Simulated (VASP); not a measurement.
# Yb: single point with LDA

The system is Yb.

```
CELL_PARAMETERS angstrom
3.12869 0.00000 0.00000
0.00000 3.12869 0.00000
0.00000 0.00000 3.12869
ATOMIC_POSITIONS crystal
Yb 0.00000 0.00000 0.00000
```

This isn't the form of Yb at room conditions, which is fcc.

| Property | Result |
| --- | --- |
| Program | VASP 6.6.1 |
| Task | single point |
| Functional | LDA |
| Potentials or basis | VASP PAW PBE potentials, release 64 (Yb) |
| Cutoff | 600 eV |
| k mesh | 6 × 6 × 6 |
| Occupations | methfessel-paxton, width 0.1 eV |
| Spin | no spin polarisation |
| Dipole correction | no |
| Further INCAR settings | ALGO = Normal; EDIFF = 1e-06; NBANDS = 18 |

```json
{
 "Pressure": "-1.3 GPa",
 "Band gap on the k mesh": "zero (bands 12 and 13 overlap by 0.11 eV)"
}
```

Levels at points of the mesh, in eV from the Fermi level:
| k point | band 10 | band 11 | band 12 | band 13 | band 14 | band 15 |
| --- | --- | --- | --- | --- | --- | --- |
| (0.00, 0.00, 0.00) | -0.40 | -0.40 | -0.29 | 0.33 | 0.33 | 7.84 |
| (0.50, 0.00, 0.00) | -0.32 | -0.28 | -0.28 | 0.53 | 1.26 | 4.37 |
| (0.50, 0.50, 0.00) | -0.37 | -0.29 | -0.27 | 0.79 | 4.53 | 4.53 |
| (0.50, 0.50, 0.50) | -0.31 | -0.31 | 0.13 | 0.13 | 0.13 | 6.58 |

It took 17 s on 1 thread of Intel(R) Xeon(R) Processor (Emerald Rapids), with other jobs on the host, peak memory 0.16 GiB.

Caveat: the PAW data sets were made with another functional, which shifts forces and pressure a little; spin-orbit coupling is left out, which moves the levels of the heavy elements. Spin polarisation is off, so any magnetic state and its effect on volume and gap are missing.
